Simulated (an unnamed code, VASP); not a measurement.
TiCo3 in VASP and in the unnamed code

```
Ti Co
1.0
     3.60000    0.00000    0.00000
     0.00000    3.60000    0.00000
     0.00000    0.00000    3.60000
Ti Co
1 3
Direct
  0.00000 0.00000 0.00000
  0.00000 0.50000 0.50000
  0.50000 0.00000 0.50000
  0.50000 0.50000 0.00000
```

Alike in both runs: task single point; functional PBEsol; k mesh 12 × 12 × 12; occupations gaussian, width 0.15 eV; no spin polarisation.

|  | VASP | unnamed code |
| --- | --- | --- |
| version | VASP 6.6.1 | unnamed code |
| potentials or method | VASP PAW PBE potentials, release 64 (Ti_sv, Co) | scalar-relativistic, plane waves, PAW |
| plane-wave cutoff (eV) | 520 | 520 |
| valence electrons in the cell | 39 | 63 |

|  | VASP | unnamed code | unnamed code less VASP |
| --- | --- | --- | --- |
| gap on the k mesh at the Fermi level (eV) | none | none | - |
| pressure (GPa) | -13.4 | -13.0 | +0.40 |

VASP's potentials were made for PBE, not for PBEsol. A gap of «none» marks a metal or a gap that the smearing closes. VASP's potentials hold 39 valence electrons a cell and the unnamed code's 63, so a difference there can come from the potentials and not from the codes.

Time and hardware:

- unnamed code: 2.4 s of wall time on 4 threads of an Arm Neoverse V2, started by `dft run input.yaml --threads 4 --pin off --max-ram 8192MiB --backend cpu --events-out ev --progress --plain --runs-dir out`.

Each time is that of a single run on a shared host, so it is rough. A time includes anything else that the run computed. The unnamed code was a development build. These times show the scale of the cost.
